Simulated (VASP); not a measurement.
# K8Si8H23 (a cell with a defect) in VASP: further runs

Runs on K8Si8H23 (a cell with a defect). Level: PBE. Tasks: single point.

Program: VASP 6.6.1. These are calculated values, not measurements. Logs are shortened: lines on timing, memory, paths and dates and some standing lists are left out, and cuts for length are marked.

### Step 1. The cell of the first run

The cell holds a defect, 39 atoms: a = 8.886 Å, b = 11.358 Å, c = 10.540 Å, α = 47.70°, β = 70.98°, γ = 61.32°.

### Step 2. Single point, PBE

Input file INCAR:

```
PREC = Accurate ; ENCUT = 400
EDIFF = 1E-6 ; ISMEAR = -1
SIGMA = 0.05 ; LREAL = Auto
LASPH = True ; NELM = 120
ALGO = Normal ; ISIF = 2
LWAVE = False ; LCHARG = False
GGA = PE ; NBANDS = 88
NELECT = 128.0 ; GGA_COMPAT = False
```

Input file KPOINTS:

```
Automatic mesh
0
Gamma
  1 1 1
```

Input file POSCAR:

```
K8Si8H23
1.0
    0.0000000000      5.5243200000      6.9594600000
    8.9760000000      0.0000000000      6.9594600000
    8.9760000000      5.5243200000      0.0000000000
K Si H
8 8 23
Direct
    0.1712035977      0.0324041535      0.1583935292
    0.4379895042      0.1436791885      0.2684865869
    0.9123459217      0.4495413511      0.2554720179
    0.4601323530      0.5024998052      0.3023687331
    0.5631330559      0.5245231703      0.6625200561
   -0.0335515573      0.6684140322      0.7376020105
    0.5162744486      0.7485938027      0.7935519192
    0.8923534990      0.9813407244      0.7859164057
    0.4849748483      0.1906810216      0.8445462512
    0.2216534196      0.8443775656      0.5474005093
    0.2457990521      0.5569356428      1.0037484035
    0.0682949132      0.3137174843      0.5939585406
    0.9309567903      0.7139984217      0.3991254642
    0.7544242230      0.3717694759      0.0333107380
    0.7545413308      0.1500978222      0.4244454042
    0.6405914412      0.7950515541      0.2015393550
    0.4932903338      0.1720342747      0.9950557431
    0.2435274689      0.0030721236      0.3793365216
    0.1473375378      0.1404434108      0.6671880509
    0.9140695297      0.3512441585      0.5363895314
    0.1916096405      0.4724792399      0.1863554303
    0.4008233585      0.8328355749      0.5713867959
    0.3311462539      0.3952894179      0.7585987283
    0.0758210009      0.7486682555      0.2447252383
    0.1146161731     -0.0469959842      0.6150663942
    0.3031078224      0.4408292072      0.9465482438
    0.4724275977      0.8112639531      0.1723033375
    0.0471155106      0.6565166677      0.5139490186
    0.7312597540      0.4839063652      0.8309777703
    0.5685057225      0.1255280100      0.4678209204
    0.6082360064      0.6286990432      0.3365861618
    0.7096805482      0.7509212801      0.0641522493
    0.7783729719      0.9432404866      0.5949725258
    0.9450044665      0.2993880582     -0.0042008925
    0.8216029500      0.9357029330      0.2312868175
    0.6421540039      0.2277410741      0.7716127583
    0.7401317110      0.5297512972      0.0078155477
    0.9237600803      0.9734704519      0.4368236657
    0.9919482429      0.3055087437      0.7424190638
```

Potentials or basis: VASP PAW PBE potentials, release 64 (K_sv, Si, H).

Run with:

```bash
> cat potpaw_PBE.64/K_sv/POTCAR potpaw_PBE.64/Si/POTCAR potpaw_PBE.64/H/POTCAR > POTCAR
> mpirun -np 1 vasp_gam > vasp.out
```

OUTCAR:

```text
PREC = Accurate
   ENCUT = 400
   EDIFF = 1E-6
   ISMEAR = -1
   LREAL = Auto
   LASPH = True
   NELM = 120
   ISIF = 2
   GGA = PE
   NELECT = 128.0

 ion  position               nearest neighbor table
   1  0.171  0.032  0.158-  10 3.17
   2  0.438  0.144  0.268-  11 3.24
   3  0.912  0.450  0.255-  16 3.22  12 3.28  11 3.36  15 3.39   4 3.68
   4  0.460  0.502  0.302-  15 3.12   3 3.68
   5  0.563  0.525  0.663-  10 3.12   9 3.23   7 3.45
   6  0.966  0.668  0.738-  33 2.26  28 2.31  10 3.02  13 3.34   7 3.59   8 3.65
   7  0.516  0.749  0.794-  22 2.25  14 3.07  11 3.24   5 3.45   6 3.59
   8  0.892  0.981  0.786-  25 2.26  15 3.26   9 3.38   6 3.65
   9  0.485  0.191  0.845-  36 1.47  17 1.48  23 1.74   5 3.23   8 3.38
  10  0.222  0.844  0.547-  18 1.50  25 1.60  22 1.62   6 3.02   5 3.12   1 3.17
  11  0.246  0.557  0.004-  21 1.49  26 1.61   7 3.24   2 3.24   3 3.36
  12  0.068  0.314  0.594-  19 1.39  20 1.44  39 1.45   3 3.28
  13  0.931  0.714  0.399-  28 1.44  24 1.65  35 1.79   6 3.34
  14  0.754  0.372  0.033-  34 1.54  37 1.57  29 1.61  15 3.06   7 3.07
  15  0.755  0.150  0.424-  30 1.67  33 1.70  38 1.78  14 3.06   4 3.12   8 3.26   3 3.39
  16  0.641  0.795  0.202-  31 1.52  27 1.52  32 1.68   3 3.22
  17  0.493  0.172  0.995-   9 1.48
  18  0.244  0.003  0.379-  10 1.50
  19  0.147  0.140  0.667-  12 1.39
  20  0.914  0.351  0.536-  12 1.44
  21  0.192  0.472  0.186-  11 1.49
  22  0.401  0.833  0.571-  10 1.62   7 2.25
  23  0.331  0.395  0.759-   9 1.74
  24  0.076  0.749  0.245-  13 1.65
  25  0.115  0.953  0.615-  10 1.60   8 2.26
  26  0.303  0.441  0.947-  11 1.61
  27  0.472  0.811  0.172-  16 1.52
  28  0.047  0.657  0.514-  13 1.44   6 2.31
  29  0.731  0.484  0.831-  14 1.61
  30  0.569  0.126  0.468-  15 1.67
  31  0.608  0.629  0.337-  16 1.52
  32  0.710  0.751  0.064-  16 1.68
  33  0.778  0.943  0.595-  15 1.70   6 2.26
  34  0.945  0.299  0.996-  14 1.54
  35  0.822  0.936  0.231-  13 1.79
  36  0.642  0.228  0.772-   9 1.47
  37  0.740  0.530  0.008-  14 1.57
  38  0.924  0.973  0.437-  15 1.78
  39  0.992  0.306  0.742-  12 1.45

  LATTYP: Found a face centered orthorhombic cell.
 ALAT       =    11.0486400000
 B/A-ratio  =     1.2597858198
 C/A-ratio  =     1.6248153619

  Lattice vectors:

 A1 = (  -8.9760000000,   0.0000000000,  -6.9594600000)
 A2 = (  -8.9760000000,   5.5243200000,   0.0000000000)
 A3 = (   0.0000000000,   5.5243200000,  -6.9594600000)

Analysis of symmetry for initial positions (statically):
=====================================================================
 Subroutine PRICEL returns:
 Original cell was already a primitive cell.

 Routine SETGRP: Setting up the symmetry group for a
 face centered orthorhombic supercell.

 Subroutine GETGRP returns: Found  1 space group operations
 (whereof  1 operations were pure point group operations)
 out of a pool of  8 trial point group operations.

The static configuration has the point symmetry C_1 .

Analysis of symmetry for dynamics (positions and initial velocities):
=====================================================================
 Subroutine PRICEL returns:
 Original cell was already a primitive cell.

 Routine SETGRP: Setting up the symmetry group for a
 face centered orthorhombic supercell.

 Subroutine GETGRP returns: Found  1 space group operations
 (whereof  1 operations were pure point group operations)
 out of a pool of  8 trial point group operations.

The dynamic configuration has the point symmetry C_1 .

 Subroutine INISYM returns: Found  1 space group operations
 (whereof  1 operations are pure point group operations),
 and found     1 'primitive' translations

----------------------------------------------------------------------------------------

                                     Primitive cell

  volume of cell :     690.1877

  direct lattice vectors                    reciprocal lattice vectors
     0.000000000  5.524320000  6.959460000    -0.055704100  0.090508877  0.071844655
     8.976000000  0.000000000  6.959460000     0.055704100 -0.090508877  0.071844655
     8.976000000  5.524320000  0.000000000     0.055704100  0.090508877 -0.071844655

  length of vectors
     8.885504766 11.357933769 10.539766955     0.128282727  0.128282727  0.128282727

  position of ions in fractional coordinates (direct lattice)
     0.171203598  0.032404154  0.158393529
     0.437989504  0.143679189  0.268486587
     0.912345922  0.449541351  0.255472018
     0.460132353  0.502499805  0.302368733
     0.563133056  0.524523170  0.662520056
     0.966448443  0.668414032  0.737602010
[... 31 lines left out ...]
     0.923760080  0.973470452  0.436823666
     0.991948243  0.305508744  0.742419064

  ion indices of the primitive-cell ions
   primitive index   ion index
                 1           1
                 2           2
                 3           3
                 4           4
                 5           5
                 6           6
[... 31 lines left out ...]
                38          38
                39          39

----------------------------------------------------------------------------------------

 KPOINTS: Automatic mesh

Automatic generation of k-mesh.
 Grid dimensions read from file:
 generate k-points for:    1    1    1

 Generating k-lattice:

  Cartesian coordinates                     Fractional coordinates (reciprocal lattice)
    -0.055704100  0.090508877  0.071844655     1.000000000  0.000000000  0.000000000
     0.055704100 -0.090508877  0.071844655     0.000000000  1.000000000  0.000000000
     0.055704100  0.090508877 -0.071844655     0.000000000  0.000000000  1.000000000

  Length of vectors
     0.128282727  0.128282727  0.128282727

  Shift w.r.t. Gamma in fractional coordinates (k-lattice)
     0.000000000  0.000000000  0.000000000

 Subroutine IBZKPT returns following result:
 ===========================================

 Found      1 irreducible k-points:

 Following reciprocal coordinates:
            Coordinates               Weight
  0.000000  0.000000  0.000000      1.000000
   k-points           NKPTS =      1   k-points in BZ     NKDIM =      1   number of bands    NBANDS=     88
   number of dos      NEDOS =    301   number of ions     NIONS =     39
   total plane-waves  NPLWV = 336000
   dimension x,y,z NGX =    60 NGY =   80 NGZ =   70
   dimension x,y,z NGXF=   120 NGYF=  160 NGZF=  140
   ions per type =               8   8  23
   NGX,Y,Z   is equivalent  to a cutoff of  11.23, 11.71, 11.04 a.u.
   NGXF,Y,Z  is equivalent  to a cutoff of  22.45, 23.42, 22.08 a.u.
 SYSTEM =  unknown system
   PREC   = accura    normal or accurate (medium, high low for compatibility)
   ISTART =      0    job   : 0-new  1-cont  2-samecut
   ICHARG =      2    charge: 1-file 2-atom 10-const
   ISPIN  =      1    spin polarized calculation?
   LNONCOLLINEAR =      F non collinear calculations
   LSORBIT =      F    spin-orbit coupling
   LASPH  =      T    aspherical Exc in radial PAW
   ENCUT  =  400.0 eV  29.40 Ry    5.42 a.u.  14.49 18.52 17.19*2*pi/ulx,y,z
   NELM   =    120;   NELMIN=  2; NELMDL= -5     # of ELM steps
   EDIFF  = 0.1E-05   stopping-criterion for ELM
   LREAL  =      T    real-space projection
   EDIFFG = 0.1E-04   stopping-criterion for IOM
   NSW    =      0    number of steps for IOM
   IBRION =     -1    ionic relax: 0-MD 1-quasi-New 2-CG
   NFREE  =      0    steps in history (QN), initial steepest desc. (CG)
   ISIF   =      2    stress and relaxation
   ISYM   =      2    0-nonsym 1-usesym 2-fastsym
   POTIM  = 0.5000    time-step for ionic-motion
   TEBEG  =    0.0;   TEEND  =   0.0 temperature during run
   PSTRESS=    0.0 pullay stress
   NELECT =     128.0000    total number of electrons
   NUPDOWN=      -1.0000    fix difference up-down
   EMIN   =  10.00;   EMAX   =-10.00  energy-range for DOS
   EFERMI =   0.00;   METHOD = LEGACY
   ISMEAR =    -1;   SIGMA  =   0.05  broadening in eV -4-tet -1-fermi 0-gaus
   EFERMI_NEDOS =   21; number of points for ismear=-14 and -15
   IALGO  =     38    algorithm
   IMIX   =      4    mixing-type and parameters
     AMIX     =   0.40;   BMIX     =  1.00
     AMIX_MAG =   1.60;   BMIX_MAG =  1.00
  volume/ion in A,a.u.               =      17.70       119.43
  Fermi-wavevector in a.u.,A,eV,Ry     =   0.933589  1.764227 11.858682  0.871589
  Thomas-Fermi vector in A             =   2.060306
   LORBIT       =      0    0 simple, 1 ext, 2 COOP (PROOUT), +10 PAW based schemes
   GGA     = PE    functional components
   LHFCALC =     F    Hartree Fock is set to
   AEXX    =    0.0000 exact exchange contribution
   IVDW    =     0    specifies the selected vdW correction
   LEPSILON=     F    determine dielectric tensor
   LRPA    =     F    only Hartree local field effects (RPA)
 non-spin polarized calculation
  energy-cutoff  :      400.00
  volume of cell :      690.19
 maximum number of plane-waves:      6291
 NGX is ok and might be reduce to    60
   NGX = 29   NGY = 37   NGZ = 35

 number of electron     128.0000003 magnetization

 Free energy of the ion-electron system (eV)
  ---------------------------------------------------
  ext. energy  EPLUGINS =         0.00000000
  ---------------------------------------------------
  free energy    TOTEN  =      -123.63076097 eV

  energy without entropy =     -123.63071957  energy(sigma->0) =     -123.63074027

 E-fermi :   1.5964     XC(G=0):  -7.3463

 val. band max:        1.0445669702   @ k =   0.0000   0.0000   0.0000
 cond. band min:       2.1469192089   @ k =   0.0000   0.0000   0.0000
 fundamental gap:      1.1023522387
 Fermi energy:         1.5964492248

 k-point     1 :       0.0000    0.0000    0.0000
  band No.  band energies     occupation
      1     -30.3977      2.00000
      2     -30.2776      2.00000
      3     -30.1729      2.00000
      4     -29.9226      2.00000
      5     -29.8952      2.00000
      6     -29.8842      2.00000
[... 68 lines left out ...]
     75       3.9778      0.00000
     76       4.2078      0.00000
 [bands above 76 left out]

------------------------ aborting loop because EDIFF is reached ----------------------------------------

  FORCE on cell =-STRESS in cart. coord.  units (eV):
  Direction    XX          YY          ZZ          XY          YZ          ZX
  --------------------------------------------------------------------------------------
  -------------------------------------------------------------------------------------
  Total        8.2927993     18.9970695      7.8652586      3.2111660     -0.2176910      2.5279762
  in kB       19.2506113     44.0991261     18.2581336      7.4542872     -0.5053403      5.8683547
  external PRESSURE =      27.2026237 kB  Pullay stress =       0.0000000 kB

 VOLUME and BASIS-vectors are now :
 -----------------------------------------------------------------------------
  energy-cutoff  :      400.00
  volume of cell :      690.19
      direct lattice vectors                 reciprocal lattice vectors
     0.000000000  5.524320000  6.959460000    -0.055704100  0.090508877  0.071844655
     8.976000000  0.000000000  6.959460000     0.055704100 -0.090508877  0.071844655
     8.976000000  5.524320000  0.000000000     0.055704100  0.090508877 -0.071844655

 POSITION                                       TOTAL-FORCE (eV/Angst)
 -----------------------------------------------------------------------------------
      1.71260      1.82080      1.41700        -0.629915     -0.329216     -0.286769
      3.69960      3.90280      4.04810        -0.185744      0.335552      0.566821
      6.32820      6.45140      9.47800        -0.176492      0.135231      0.046452
      7.22450      4.21230      6.69940         0.206803     -0.524980     -0.561721
     10.65490      6.77090      7.56950        -0.454649      0.157723      0.150212
     12.62040      9.41372     11.37776        -0.298749      0.617965     -0.470025
[... 31 lines left out ...]
     12.65880      7.51630     13.20370         0.197766     -1.217185      0.976288
      9.40620      9.58120      9.02960         1.161771      0.561899     -0.627222
 -----------------------------------------------------------------------------------
    total drift:                               -0.002718      0.000619      0.000812

  FREE ENERGIE OF THE ION-ELECTRON SYSTEM (eV)
  ---------------------------------------------------
  free  energy   TOTEN  =      -123.6307609655 eV

  energy  without entropy=     -123.6307195738  energy(sigma->0) =     -123.63074027
```

Run time: 2.5 min. Hardware: 1 thread of AMD EPYC 7R43 (Zen 3), shared host; peak memory 0.61 GiB.

Results:

```yaml
Free_energy: -123.6308 eV
Largest_force: 3.575 eV/Å
```

Forces on the atoms (eV/Å):
```
K   -0.630 -0.329 -0.287
K   -0.186  0.336  0.567
K   -0.176  0.135  0.046
K    0.207 -0.525 -0.562
K   -0.455  0.158  0.150
K   -0.299  0.618 -0.470
K    0.989 -0.391  0.464
K    0.617  0.385 -0.165
Si   0.457 -2.066 -1.470
Si   1.419  0.382  0.725
Si  -0.518 -1.066  1.590
Si   0.902 -0.678  3.392
Si  -1.822 -3.011  0.228
Si  -0.377 -0.170 -0.681
Si  -1.722  1.471 -2.337
Si  -0.947 -0.832  0.066
H    0.688  0.502  0.003
H   -0.226 -0.925  0.355
H   -1.689  1.764 -1.527
H   -0.206 -1.244 -1.241
H   -0.238  0.713 -0.837
H   -0.165 -0.259 -0.577
H   -1.182  0.962  0.017
H    0.277  0.220 -0.921
H   -1.140  0.095  0.256
H    0.985  0.484 -0.390
H    0.326 -1.328 -0.044
H    0.744  1.332  1.127
H    0.533  0.488 -0.098
H   -0.417 -0.385  1.233
H   -0.455  1.530 -0.386
H    0.880  0.323 -0.107
H    1.763  0.039  0.369
H    0.469  0.065  0.272
H    0.501  1.341 -0.374
H   -0.034  0.165  1.157
H   -0.233  0.355  0.109
H    0.198 -1.217  0.976
H    1.162  0.562 -0.627
```

Caveat: the k points lie up to 0.81 Å⁻¹ apart; the cell carries a net charge on a neutralising background, which shifts energy and pressure; the cell is charged against a uniform background, so pressure and absolute levels hang on convention; the atoms stand as in a frame of molecular dynamics.

[end of part 1 of 2]
